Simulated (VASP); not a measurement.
Wanted: the native input for a VASP 6.6.1 run.

* Task: single point
* Functional: PBE
* Dispersion: D3(BJ)
* Potentials or basis: VASP PAW PBE potentials, release 64 (Ga_d, N)
* Cutoff: 520 eV
* k mesh: 12 × 12 × 1
* Occupations: gaussian, width 0.04 eV
* Spin: no spin polarisation
* Dipole correction: yes
* Further INCAR settings: ALGO = Normal; EDIFF = 1e-06; NBANDS = 16; NELMDL = -8

The structure of GaN lies in POSCAR:

```
GaN
1.0
    3.2334073442      0.0000000000      0.0000000000
   -1.6167036721      2.8002129009      0.0000000000
    0.0000000000      0.0000000000     22.7800000000
Ga N
1 1
Direct
    0.3333333333      0.6666666667      0.3298925232
    0.6666666667      0.3333333333      0.3298281084
```

The input as run:

INCAR

```
SYSTEM = GaN
ALGO = Normal ; DIPOL = 0.5 0.5 0.330
EDIFF = 1E-6 ; ENCUT = 520
GGA = PE ; GGA_COMPAT = .False.
IDIPOL = 3 ; ISIF = 2
ISMEAR = 0 ; IVDW = 12
LASPH = .True. ; LCHARG = .True.
LDIPOL = .True. ; LELF = .True.
LREAL = .False. ; LVACPOTAV = .True.
LVHAR = .True. ; LWAVE = .False.
NBANDS = 16 ; NELM = 120
NELMDL = -8 ; PREC = Accurate
SIGMA = 0.04
```

KPOINTS

```
k-points
0
Gamma
  12 12 1
  0 0 0
```

Potentials or basis: VASP PAW PBE potentials, release 64 (Ga_d, N).

Command:

```sh
$ cat potpaw_PBE.64/Ga_d/POTCAR potpaw_PBE.64/N/POTCAR > POTCAR
$ mpirun -np 1 vasp_std > vasp.out
```

Results of the run:

| Quantity | Value |
| --- | --- |
| Largest force | 0.005 eV/Å |
| Band gap on the k mesh | 2.04 eV (least direct gap 2.39 eV) |
| Dispersion energy per atom | -0.087 eV |

Run time: 100 s on 1 thread of Intel Xeon 8481C (shared host), peak memory 0.33 GiB.
